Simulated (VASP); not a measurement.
# CaTa3 (Pm-3m) in VASP: further runs, part 2 of 2

VASP 6.6.1. The steps go on from the part before.

**3. Relaxation of cell and atoms, PBE**

Input file INCAR:

```
SYSTEM = CaTa3
  PREC = Accurate
  ENCUT = 600
  EDIFF = 1E-6
  ISMEAR = 0
  SIGMA = 0.1
  LREAL = .FALSE.
  LASPH = .TRUE.
  NELM = 100
  ALGO = Fast
  ISIF = 3
  LWAVE = .FALSE.
  LCHARG = .FALSE.
  GGA = PE
  IBRION = 2
  NSW = 100
  EDIFFG = -0.01
```

Input file KPOINTS:

```
regular mesh
0
G
  10 10 10
  0 0 0
```

Input file POSCAR:

```
CaTa3
1.0
    4.3476828065      0.0000000000      0.0000000000
    0.0000000000      4.3476828065      0.0000000000
    0.0000000000      0.0000000000      4.3476828065
Ca Ta
1 3
Direct
    0.0000000000      0.0000000000      0.0000000000
    0.0000000000      0.5000000000      0.5000000000
    0.5000000000      0.0000000000      0.5000000000
    0.5000000000      0.5000000000      0.0000000000
```

Potentials or basis: VASP PAW PBE potentials, release 64 (Ca_sv, Ta_pv).

On the command line:

```console
cat potpaw_PBE.64/Ca_sv/POTCAR potpaw_PBE.64/Ta_pv/POTCAR > POTCAR
mpirun -np 1 vasp_std > vasp.out
```

OUTCAR:

```text
SYSTEM = CaTa3
   PREC = Accurate
   ENCUT = 600
   EDIFF = 1E-6
   ISMEAR = 0
   LREAL = .FALSE.
   LASPH = .TRUE.
   NELM = 100
   ISIF = 3
   GGA = PE
   IBRION = 2
   NSW = 100
   EDIFFG = -0.01

 ion  position               nearest neighbor table
   1  0.000  0.000  0.000-   2 3.07   3 3.07   4 3.07   2 3.07   3 3.07   2 3.07   4 3.07   2 3.07
                             3 3.07   4 3.07   3 3.07   4 3.07
   2  0.000  0.500  0.500-   1 3.07   3 3.07   4 3.07   1 3.07   4 3.07   1 3.07   3 3.07   1 3.07
                             3 3.07   4 3.07   4 3.07   3 3.07
   3  0.500  0.000  0.500-   1 3.07   2 3.07   4 3.07   1 3.07   4 3.07   2 3.07   4 3.07   4 3.07
                             1 3.07   2 3.07   1 3.07   2 3.07
   4  0.500  0.500  0.000-   1 3.07   2 3.07   3 3.07   2 3.07   3 3.07   1 3.07   3 3.07   3 3.07
                             1 3.07   2 3.07   2 3.07   1 3.07

  LATTYP: Found a simple cubic cell.
 ALAT       =     4.3476828065

  Lattice vectors:

 A1 = (   4.3476828065,   0.0000000000,   0.0000000000)
 A2 = (   0.0000000000,   4.3476828065,   0.0000000000)
 A3 = (   0.0000000000,   0.0000000000,   4.3476828065)

Analysis of symmetry for initial positions (statically):
=====================================================================
 Subroutine PRICEL returns:
 Original cell was already a primitive cell.

 Routine SETGRP: Setting up the symmetry group for a
 simple cubic supercell.

 Subroutine GETGRP returns: Found 48 space group operations
 (whereof 48 operations were pure point group operations)
 out of a pool of 48 trial point group operations.

The static configuration has the point symmetry O_h .

Analysis of symmetry for dynamics (positions and initial velocities):
=====================================================================
 Subroutine PRICEL returns:
 Original cell was already a primitive cell.

 Routine SETGRP: Setting up the symmetry group for a
 simple cubic supercell.

[... 137 lines left out ...]
   LEPSILON=     F    determine dielectric tensor
   LRPA    =     F    only Hartree local field effects (RPA)
 conjugate gradient relaxation of ions
 non-spin polarized calculation
 RMM-DIIS sequential band-by-band and
 Gauss-broadening in eV      SIGMA  =   0.10
  energy-cutoff  :      600.00
  volume of cell :       82.18
 maximum number of plane-waves:      2800
 NGX is ok and might be reduce to    36

--------------------------------------- Ionic step        1  -------------------------------------------

 number of electron      43.0000002 magnetization

 Free energy of the ion-electron system (eV)
  ---------------------------------------------------
  ext. energy  EPLUGINS =         0.00000000
  ---------------------------------------------------
  free energy    TOTEN  =       -34.12748777 eV

  energy without entropy =      -34.09014782  energy(sigma->0) =      -34.10881779

------------------------ aborting loop because EDIFF is reached ----------------------------------------

  FORCE on cell =-STRESS in cart. coord.  units (eV):
  Direction    XX          YY          ZZ          XY          YZ          ZX
  --------------------------------------------------------------------------------------
  -------------------------------------------------------------------------------------
  Total        0.0621302      0.0621302      0.0621302      0.0000000      0.0000000     -0.0000000
  in kB        1.2112669      1.2112669      1.2112669      0.0000000      0.0000000     -0.0000000
  external PRESSURE =       1.2112669 kB  Pullay stress =       0.0000000 kB
[... 63 lines left out ...]
--------------------------------------- Ionic step        3  -------------------------------------------

 number of electron      43.0000002 magnetization

 Free energy of the ion-electron system (eV)
  ---------------------------------------------------
  ext. energy  EPLUGINS =         0.00000000
  ---------------------------------------------------
  free energy    TOTEN  =       -34.12754400 eV

  energy without entropy =      -34.09012075  energy(sigma->0) =      -34.10883237

 E-fermi :   4.8197     XC(G=0): -11.5502

 val. band max:        4.8181922979   @ k =   0.4000   0.0000   0.0000
 cond. band min:       4.8207819543   @ k =   0.3000   0.3000   0.2000
 fundamental gap:      0.0025896564
 Fermi energy:         4.8196829693

 k-point     1 :       0.0000    0.0000    0.0000
  band No.  band energies     occupation
      1     -34.4492      2.00000
      2     -29.6831      2.00000
      3     -29.6831      2.00000
      4     -29.6831      2.00000
      5     -29.4008      2.00000
      6     -29.4008      2.00000
[... 661 lines left out ...]
     24       5.9906      0.00000
     25       6.6659      0.00000

 [... further k-points ...]

------------------------ aborting loop because EDIFF is reached ----------------------------------------

  FORCE on cell =-STRESS in cart. coord.  units (eV):
  Direction    XX          YY          ZZ          XY          YZ          ZX
  --------------------------------------------------------------------------------------
  -------------------------------------------------------------------------------------
  Total       -0.0043536     -0.0043536     -0.0043536      0.0000000     -0.0000000      0.0000000
  in kB       -0.0847460     -0.0847460     -0.0847460      0.0000000     -0.0000000      0.0000000
  external PRESSURE =      -0.0847460 kB  Pullay stress =       0.0000000 kB
[... 19 lines left out ...]
  FREE ENERGIE OF THE ION-ELECTRON SYSTEM (eV)
  ---------------------------------------------------
  free  energy   TOTEN  =       -34.1275439968 eV

  energy  without entropy=      -34.0901207499  energy(sigma->0) =      -34.10883237

 reached required accuracy - stopping structural energy minimisation
```

OSZICAR:

```text
N       E                     dE             d eps       ncg     rms          rms(c)
DAV:   1     0.440604209068E+03    0.44060E+03   -0.25723E+04  2800   0.193E+03
DAV:   2    -0.173691405236E+02   -0.45797E+03   -0.45466E+03  3046   0.518E+02
[... 31 lines left out ...]
DAV:   1    -0.341276826543E+02   -0.15564E-03   -0.42495E-03  3439   0.653E-01    0.808E-02
RMM:   2    -0.341275637454E+02    0.11891E-03   -0.23003E-04  2955   0.116E-01    0.333E-02
RMM:   3    -0.341275400836E+02    0.23662E-04   -0.17316E-04  2963   0.895E-02    0.156E-02
RMM:   4    -0.341275434509E+02   -0.33673E-05   -0.16778E-05  2910   0.302E-02    0.654E-03
RMM:   5    -0.341275438101E+02   -0.35920E-06   -0.10101E-05  2559   0.186E-02    0.171E-03
RMM:   6    -0.341275439968E+02   -0.18668E-06   -0.14762E-06  1667   0.802E-03
   3 F= -.34127544E+02 E0= -.34108832E+02  d E =-.562315E-04
```

Run time: 2.1 min. Hardware: 1 thread of Intel Xeon 6975P-C (Granite Rapids), shared host; peak memory 0.3 GiB.

What came out:

- Free energy: -34.1275 eV
- Relaxed volume: 20.58 Å³/atom
- Relaxed cell: a = 4.350 Å, b = 4.350 Å, c = 4.350 Å, α = 90.00°, β = 90.00°, γ = 90.00°
- Space group after relaxing (to 0.1 Å): Pm-3m (No. 221)
- Energy gained by relaxing: 0.0 meV/atom
- Ionic steps: 3
- Pressure after relaxing: 0.0 GPa
- Band gap on the k mesh: zero (an odd number of electrons rules out a gap without spin polarisation)

Final structure:
```cif
data_structure
_symmetry_space_group_name_H-M 'P 1'
_symmetry_Int_Tables_number 1
_cell_length_a 4.3499
_cell_length_b 4.3499
_cell_length_c 4.3499
_cell_angle_alpha 90.000
_cell_angle_beta 90.000
_cell_angle_gamma 90.000
_cell_volume 82.31
loop_
_atom_site_label
_atom_site_type_symbol
_atom_site_fract_x
_atom_site_fract_y
_atom_site_fract_z
_atom_site_occupancy
Ca1 Ca 0.00000 0.00000 0.00000 1
Ta1 Ta 0.00000 0.50000 0.50000 1
Ta2 Ta 0.50000 0.00000 0.50000 1
Ta3 Ta 0.50000 0.50000 0.00000 1
```

Caveat: spin-orbit coupling is left out, which moves the levels of the heavy elements.
